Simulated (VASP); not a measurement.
# IrAu (P1) in VASP: single point with r2SCAN

Aim: the single point of IrAu with r2SCAN.

Everything below comes from runs of VASP 6.6.1. Logs are shortened: lines on timing, memory, paths and dates and some standing lists are left out, and cuts for length are marked.

### Step 1. The cell of the first run

The typed cell holds 4 atoms: a = 4.036 Å, b = 4.073 Å, c = 3.820 Å, α = 89.98°, β = 88.14°, γ = 86.15°.

### Step 2. Single point, r2SCAN

POSCAR reads:

```
IrAu
1.0
    4.0333950000      0.1363120000      0.0656590000
    0.1363120000      4.0707640000     -0.0003830000
    0.0620480000     -0.0003620000      3.8194050000
Au Ir
2 2
Direct
    0.9729860000      0.4634090000      0.4829080000
    0.4380630000      0.9937830000      0.5052670000
    0.9918680000      0.9982220000      0.9852250000
    0.4568570000      0.4880180000      0.9836600000
```

INCAR.step1 reads:

```
SYSTEM = IrAu
PREC     = Accurate       ! precision mode
ENCUT    = 550            ! plane-wave cutoff, eV
ISMEAR   = -1             ! smearing method
SIGMA    = 0.0579         ! smearing width, eV
LREAL    = .FALSE.        ! projectors in reciprocal space
LASPH    = .TRUE.         ! aspherical terms in the spheres
NELM     = 120            ! most SCF steps
NBANDS   = 28             ! bands
GGA      = PE             ! functional
ALGO     = Normal         ! electronic algorithm
EDIFF    = 1E-5           ! SCF threshold, eV
LWAVE    = .TRUE.         ! write WAVECAR
LCHARG   = .FALSE.        ! write CHGCAR
GGA_COMPAT= .FALSE.
```

INCAR.step2 reads:

```
SYSTEM = IrAu
PREC     = Accurate       ! precision mode
ENCUT    = 550            ! plane-wave cutoff, eV
EDIFF    = 1E-6           ! SCF threshold, eV
ISMEAR   = -1             ! smearing method
SIGMA    = 0.0579         ! smearing width, eV
LREAL    = .FALSE.        ! projectors in reciprocal space
LASPH    = .TRUE.         ! aspherical terms in the spheres
NELM     = 120            ! most SCF steps
ALGO     = Normal         ! electronic algorithm
ISIF     = 2              ! what is computed and relaxed
LWAVE    = .FALSE.        ! write WAVECAR
LCHARG   = .FALSE.        ! write CHGCAR
METAGGA  = R2SCAN         ! meta-GGA
LMIXTAU  = .TRUE.       
NBANDS   = 28             ! bands
ISTART   = 1            
GGA_COMPAT= .FALSE.
```

KPOINTS reads:

```
Automatic mesh
0
Gamma
  5 5 5
  0.5 0.5 0
```

Potentials or basis: VASP PAW PBE potentials, release 64 (Au, Ir).

Launch:

```sh
$ cat potpaw_PBE.64/Au/POTCAR potpaw_PBE.64/Ir/POTCAR > POTCAR
$ cp INCAR.step1 INCAR
$ mpirun -np 1 vasp_std > vasp.out
$ cp INCAR.step2 INCAR
$ mpirun -np 1 vasp_std > vasp.out
```

OUTCAR:

```text
SYSTEM = IrAu
   PREC = Accurate
   ENCUT = 550
   EDIFF = 1E-6
   ISMEAR = -1
   LREAL = .FALSE.
   LASPH = .TRUE.
   NELM = 120
   ISIF = 2
   METAGGA = R2SCAN
   ISTART = 1

 ion  position               nearest neighbor table
   1  0.973  0.463  0.483-   2 2.59   3 2.68   4 2.69   3 2.70   4 2.78   4 2.78   4 2.87   3 2.89
                             3 2.91   2 2.95   2 2.96   2 2.98
   2  0.438  0.994  0.505-   3 2.53   1 2.59   3 2.72   4 2.73   4 2.75   4 2.83   4 2.86   3 2.94
                             3 2.94   1 2.95   1 2.96   1 2.98
   3  0.992  0.998  0.985-   2 2.53   1 2.68   1 2.70   4 2.70   2 2.72   4 2.83   4 2.84   1 2.89
                             1 2.91   2 2.94   2 2.94   4 3.10
   4  0.457  0.488  0.984-   1 2.69   3 2.70   2 2.73   2 2.75   1 2.78   1 2.78   3 2.83   2 2.83
                             3 2.84   2 2.86   1 2.87   3 3.10

  LATTYP: Found a triclinic cell.
 ALAT       =     4.0362318184
 B/A-ratio  =     1.0091208352
 C/A-ratio  =     0.9464047545
 COS(alpha) =     0.0003548787
 COS(beta)  =     0.0324939564
 COS(gamma) =     0.0671949724

  Lattice vectors:

 A1 = (   4.0333950000,   0.1363120000,   0.0656590000)
 A2 = (   0.1363120000,   4.0707640000,  -0.0003830000)
 A3 = (   0.0620480000,  -0.0003620000,   3.8194050000)

Analysis of symmetry for initial positions (statically):
=====================================================================
 Subroutine PRICEL returns:
 Original cell was already a primitive cell.

 Routine SETGRP: Setting up the symmetry group for a
 triclinic supercell.

 Subroutine GETGRP returns: Found  1 space group operations
 (whereof  1 operations were pure point group operations)
 out of a pool of  2 trial point group operations.

The static configuration has the point symmetry C_1 .

Analysis of symmetry for dynamics (positions and initial velocities):
=====================================================================
 Subroutine PRICEL returns:
 Original cell was already a primitive cell.

 Routine SETGRP: Setting up the symmetry group for a
 triclinic supercell.

 Subroutine GETGRP returns: Found  1 space group operations
 (whereof  1 operations were pure point group operations)
 out of a pool of  2 trial point group operations.

The dynamic configuration has the point symmetry C_1 .

 Subroutine INISYM returns: Found  1 space group operations
 (whereof  1 operations are pure point group operations),
 and found     1 'primitive' translations

----------------------------------------------------------------------------------------

                                     Primitive cell

  volume of cell :      62.6232

  direct lattice vectors                    reciprocal lattice vectors
     4.033395000  0.136312000  0.065659000     0.248276746 -0.008314077 -0.004034159
     0.136312000  4.070764000 -0.000383000    -0.008314077  0.245932550  0.000158375
     0.062048000 -0.000362000  3.819405000    -0.004268934  0.000167588  0.261890252

  length of vectors
     4.036231818  4.073045624  3.819908983     0.248448669  0.246073095  0.261925097

  position of ions in fractional coordinates (direct lattice)
     0.972986000  0.463409000  0.482908000
     0.438063000  0.993783000  0.505267000
     0.991868000  0.998222000  0.985225000
     0.456857000  0.488018000  0.983660000

  ion indices of the primitive-cell ions
   primitive index   ion index
                 1           1
                 2           2
                 3           3
                 4           4

----------------------------------------------------------------------------------------

 KPOINTS: Automatic mesh

Automatic generation of k-mesh.
 Grid dimensions read from file:
 generate k-points for:    5    5    5

 Generating k-lattice:

  Cartesian coordinates                     Fractional coordinates (reciprocal lattice)
     0.049655349 -0.001662815 -0.000806832     0.200000000  0.000000000  0.000000000
    -0.001662815  0.049186510  0.000031675     0.000000000  0.200000000  0.000000000
    -0.000853787  0.000033518  0.052378050     0.000000000 -0.000000000  0.200000000

  Length of vectors
     0.049689734  0.049214619  0.052385019

  Shift w.r.t. Gamma in fractional coordinates (k-lattice)
     0.500000000  0.500000000  0.000000000

 Subroutine IBZKPT returns following result:
 ===========================================

 Found     63 irreducible k-points:

 Following reciprocal coordinates:
            Coordinates               Weight
  0.100000  0.100000  0.000000      2.000000
  0.300000  0.100000  0.000000      2.000000
  0.500000  0.100000  0.000000      2.000000
 -0.300000  0.100000 -0.000000      2.000000
 -0.100000  0.100000 -0.000000      2.000000
  0.100000  0.300000  0.000000      2.000000
[... 16 lines left out ...]
 -0.100000  0.300000  0.200000      2.000000
  0.100000  0.500000  0.200000      2.000000
 [... further k-points ...]
   k-points           NKPTS =     63   k-points in BZ     NKDIM =     63   number of bands    NBANDS=     28
   number of dos      NEDOS =    301   number of ions     NIONS =      4
   total plane-waves  NPLWV =  30720
   dimension x,y,z NGX =    32 NGY =   32 NGZ =   30
   dimension x,y,z NGXF=    64 NGYF=   64 NGZF=   60
   ions per type =               2   2
   NGX,Y,Z   is equivalent  to a cutoff of  13.18, 13.06, 13.06 a.u.
   NGXF,Y,Z  is equivalent  to a cutoff of  26.36, 26.12, 26.11 a.u.
 SYSTEM =  IrAu
   PREC   = accura    normal or accurate (medium, high low for compatibility)
   ISTART =      1    job   : 0-new  1-cont  2-samecut
   ICHARG =      0    charge: 1-file 2-atom 10-const
   ISPIN  =      1    spin polarized calculation?
   LNONCOLLINEAR =      F non collinear calculations
   LSORBIT =      F    spin-orbit coupling
   LASPH  =      T    aspherical Exc in radial PAW
   ENCUT  =  550.0 eV  40.42 Ry    6.36 a.u.   7.72  7.79  7.30*2*pi/ulx,y,z
   NELM   =    120;   NELMIN=  2; NELMDL=  0     # of ELM steps
   EDIFF  = 0.1E-05   stopping-criterion for ELM
   LREAL  =      F    real-space projection
   EDIFFG = 0.1E-04   stopping-criterion for IOM
   NSW    =      0    number of steps for IOM
   IBRION =     -1    ionic relax: 0-MD 1-quasi-New 2-CG
   NFREE  =      0    steps in history (QN), initial steepest desc. (CG)
   ISIF   =      2    stress and relaxation
   ISYM   =      2    0-nonsym 1-usesym 2-fastsym
   POTIM  = 0.5000    time-step for ionic-motion
   TEBEG  =    0.0;   TEEND  =   0.0 temperature during run
   PSTRESS=    0.0 pullay stress
   NELECT =      40.0000    total number of electrons
   NUPDOWN=      -1.0000    fix difference up-down
   EMIN   =  10.00;   EMAX   =-10.00  energy-range for DOS
   EFERMI =   0.00;   METHOD = LEGACY
   ISMEAR =    -1;   SIGMA  =   0.06  broadening in eV -4-tet -1-fermi 0-gaus
   EFERMI_NEDOS =   21; number of points for ismear=-14 and -15
   IALGO  =     38    algorithm
   IMIX   =      4    mixing-type and parameters
     AMIX     =   0.40;   BMIX     =  1.00
     AMIX_MAG =   1.60;   BMIX_MAG =  1.00
  volume/ion in A,a.u.               =      15.66       105.65
  Fermi-wavevector in a.u.,A,eV,Ry     =   1.409883  2.664292 27.045240  1.987769
  Thomas-Fermi vector in A             =   2.531893
   LORBIT       =      0    0 simple, 1 ext, 2 COOP (PROOUT), +10 PAW based schemes
   METAGGA = R2SCAN    functional components
   LHFCALC =     F    Hartree Fock is set to
   AEXX    =    0.0000 exact exchange contribution
   IVDW    =     0    specifies the selected vdW correction
   LEPSILON=     F    determine dielectric tensor
   LRPA    =     F    only Hartree local field effects (RPA)
 non-spin polarized calculation
  energy-cutoff  :      550.00
  volume of cell :       62.62
 maximum number of plane-waves:      1850
   NGX = 15   NGY = 15   NGZ = 15

 number of electron      40.0000002 magnetization

 Free energy of the ion-electron system (eV)
  ---------------------------------------------------
  ext. energy  EPLUGINS =         0.00000000
  ---------------------------------------------------
  free energy    TOTEN  =      -203.24361346 eV

  energy without entropy =     -203.17888362  energy(sigma->0) =     -203.21124854

 E-fermi :   9.4585     XC(G=0): -14.4130

 val. band max:        9.4544764184   @ k =   0.3000   0.5000   0.4000
 cond. band min:       9.4699974351   @ k =  -0.3000  -0.3000   0.2000
 fundamental gap:      0.0155210167
 Fermi energy:         9.4585448816

 k-point     1 :       0.1000    0.1000    0.0000
  band No.  band energies     occupation
      1      -0.9152      2.00000
      2       1.6256      2.00000
      3       1.8130      2.00000
      4       2.1175      2.00000
      5       2.1461      2.00000
      6       2.2672      2.00000
[... 20 lines left out ...]
     27      18.5046      0.00000
     28      20.0335      0.00000

 k-point     2 :       0.3000    0.1000    0.0000
  band No.  band energies     occupation
      1       0.0149      2.00000
      2       2.0314      2.00000
      3       2.2618      2.00000
      4       2.4730      2.00000
      5       2.5911      2.00000
      6       2.8089      2.00000
[... 20 lines left out ...]
     27      19.7817      0.00000
     28      20.6298      0.00000

 k-point     3 :       0.5000    0.1000    0.0000
  band No.  band energies     occupation
      1       1.3320      2.00000
      2       1.8566      2.00000
      3       2.8353      2.00000
      4       2.9419      2.00000
      5       3.0520      2.00000
      6       3.3084      2.00000
[... 20 lines left out ...]
     27      18.6353      0.00000
     28      19.1665      0.00000

 k-point     4 :      -0.3000    0.1000   -0.0000
  band No.  band energies     occupation
      1       0.1423      2.00000
      2       2.0749      2.00000
      3       2.5049      2.00000
      4       2.5664      2.00000
      5       2.6124      2.00000
      6       2.7753      2.00000
[... 578 lines left out ...]
     27      17.9118      0.00000
     28      23.2186      0.00000

 k-point    23 :      -0.1000    0.3000    0.2000
  band No.  band energies     occupation
      1       0.6136      2.00000
      2       2.3333      2.00000
      3       2.6325      2.00000
      4       2.7917      2.00000
      5       2.8986      2.00000
      6       2.9156      2.00000
[... 20 lines left out ...]
     27      19.8070      0.00000
     28      20.6295      0.00000

 k-point    24 :       0.1000    0.5000    0.2000
  band No.  band energies     occupation
      1       1.6540      2.00000
      2       1.9294      2.00000
      3       2.9336      2.00000
      4       3.0750      2.00000
      5       3.1864      2.00000
      6       3.3426      2.00000
[... 20 lines left out ...]
     27      19.5755      0.00000
     28      20.7181      0.00000

 [... further k-points ...]

------------------------ aborting loop because EDIFF is reached ----------------------------------------

  FORCE on cell =-STRESS in cart. coord.  units (eV):
  Direction    XX          YY          ZZ          XY          YZ          ZX
  --------------------------------------------------------------------------------------
  -------------------------------------------------------------------------------------
  Total        3.2646655      2.0998917      4.1522151     -1.6530439      0.0031675     -2.2622096
  in kB       83.5244619     53.7244394    106.2318734    -42.2921127      0.0810393    -57.8772432
  external PRESSURE =      81.1602582 kB  Pullay stress =       0.0000000 kB

 VOLUME and BASIS-vectors are now :
 -----------------------------------------------------------------------------
  energy-cutoff  :      550.00
  volume of cell :       62.62
      direct lattice vectors                 reciprocal lattice vectors
     4.033395000  0.136312000  0.065659000     0.248276746 -0.008314077 -0.004034159
     0.136312000  4.070764000 -0.000383000    -0.008314077  0.245932550  0.000158375
     0.062048000 -0.000362000  3.819405000    -0.004268934  0.000167588  0.261890252

 POSITION                                       TOTAL-FORCE (eV/Angst)
 -----------------------------------------------------------------------------------
      4.01757      2.01888      1.90813        -1.731052      2.128227      0.063434
      1.93370      4.10499      1.95820         3.135990     -1.266603     -1.442601
      4.19780      4.19837      3.82772        -1.900051     -0.855995      0.972621
      1.97024      2.04853      3.78681         0.495114     -0.005629      0.406546
 -----------------------------------------------------------------------------------
    total drift:                               -0.000065      0.000016     -0.000157

  FREE ENERGIE OF THE ION-ELECTRON SYSTEM (eV)
  ---------------------------------------------------
  free  energy   TOTEN  =      -203.2436134586 eV

  energy  without entropy=     -203.1788836162  energy(sigma->0) =     -203.21124854
```

Run time: 5.6 min. Hardware: 1 thread of Intel Xeon 8481C, shared host; peak memory 0.26 GiB.

Results:

| Property | Result |
| --- | --- |
| Free energy | -203.2436 eV |
| Pressure | 8.1 GPa |
| Largest force | 3.677 eV/Å |
| Band gap on the k mesh | zero (bands 20 and 21 overlap by 0.78 eV) |

Forces on the atoms (eV/Å):
```
Au  -1.731  2.128  0.063
Au   3.136 -1.267 -1.443
Ir  -1.900 -0.856  0.973
Ir   0.495 -0.006  0.407
```

Levels at points of the mesh, in eV from the Fermi level:
| k point | band 18 | band 19 | band 20 | band 21 | band 22 | band 23 |
| --- | --- | --- | --- | --- | --- | --- |
| (0.50, 0.50, 0.00) | -1.43 | -1.09 | -0.91 | -0.45 | 0.18 | 1.96 |

Caveat: the stress differs along the axes, from 5 to 11 GPa; the PAW data sets were made with another functional, which shifts forces and pressure a little; spin-orbit coupling is left out, which moves the levels of the heavy elements.
